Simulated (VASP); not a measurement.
A run of VASP 6.6.1:

The input INCAR:

```
SYSTEM = TaBiO
  PREC = Accurate
  ENCUT = 600
  EDIFF = 1E-6
  ISMEAR = 0
  SIGMA = 0.1
  LREAL = .False.
  LASPH = .True.
  NELM = 200
  ALGO = Normal
  ISIF = 2
  LWAVE = .False.
  LCHARG = .False.
  ISPIN = 2
  MAGMOM = 1 1 0 0 0 0
  LORBIT = 11
  LMAXMIX = 4
  GGA = PE
  NBANDS = 45
  GGA_COMPAT = .False.
```

The input KPOINTS:

```
Automatic mesh
0
Gamma
  4 4 4
  0 0 0
```

The input POSCAR:

```
TaBiO
1.0
    4.0971771200      0.0000000000      0.0000000000
    0.0000000000      4.0971771200      0.0000000000
    0.0000000000      0.0000000000      5.9306971700
Ta Bi O
2 2 2
Direct
    0.5000000000      0.5000000000      0.0000000000
    0.0000000000      0.0000000000      0.0000000000
    0.0000000000      0.5000000000      0.7164773000
    0.5000000000      0.0000000000      0.2835227000
    0.5000000000      0.5000000000      0.5000000000
    0.0000000000      0.0000000000      0.5000000000
```

Potentials or basis: VASP PAW PBE potentials, release 64 (Ta_pv, Bi_d, O).

Command:

```bash
$ cat potpaw_PBE.64/Ta_pv/POTCAR potpaw_PBE.64/Bi_d/POTCAR potpaw_PBE.64/O/POTCAR > POTCAR
$ mpirun -np 1 vasp_std > vasp.out
```

Hardware: 1 thread of Oxide Virtual Turin-like Processor, with other jobs on the host.

Q: How long does it take, and how much memory?

A: It took 5.8 min on 1 thread of Oxide Virtual Turin-like Processor, on a shared host, peak memory 0.34 GiB. Counts: scf iterations 15, k points 18.
